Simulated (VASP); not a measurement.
A run of VASP 6.6.1:

Contents of POSCAR:

```
AlBP2
1.0
    1.7646833262      1.0188403934      5.9504098107
   -1.7646833262      1.0188403934      5.9504098107
    0.0000000000     -2.0376807868      5.9504098107
B Al P
1 1 2
Direct
    0.9979405364     -0.0020594636     -0.0020594636
    0.4987257358      0.4987257358      0.4987257358
    0.3659441995      0.3659441995      0.3659441995
    0.8873895281      0.8873895281      0.8873895281
```

INCAR.step1

```
ALGO = Normal
EDIFF = 1E-5
ENCUT = 550
GGA = PE
GGA_COMPAT = F
ISMEAR = 0
LASPH = T
LCHARG = F
LREAL = F
LWAVE = T
NBANDS = 16
NELM = 120
PREC = Accurate
SIGMA = 0.01
```

Contents of INCAR.step2:

```
ALGO = Normal
EDIFF = 1E-6
ENCUT = 550
GGA_COMPAT = F
ISIF = 2
ISMEAR = 0
ISTART = 1
LASPH = T
LCHARG = T
LELF = T
LMIXTAU = T
LREAL = F
LVHAR = T
LWAVE = F
METAGGA = R2SCAN
NBANDS = 16
NELM = 120
PREC = Accurate
SIGMA = 0.01
```

Contents of KPOINTS:

```
k-points
0
Gamma
  4 4 4
```

Potentials or basis: VASP PAW PBE potentials, release 64 (B, Al, P).

Run with:

```console
$ cat potpaw_PBE.64/B/POTCAR potpaw_PBE.64/Al/POTCAR potpaw_PBE.64/P/POTCAR > POTCAR
$ cp INCAR.step1 INCAR
$ mpirun -np 1 vasp_std > vasp.out
$ cp INCAR.step2 INCAR
$ mpirun -np 1 vasp_std > vasp.out
```

Hardware: 1 thread of Intel Xeon 8259CL, on a shared host.

Task: Estimate the wall time of this run.

Result: Run time: 3.9 min on 1 thread of Intel Xeon 8259CL, on a shared host, peak memory 0.36 GiB. Counts: k points 13.
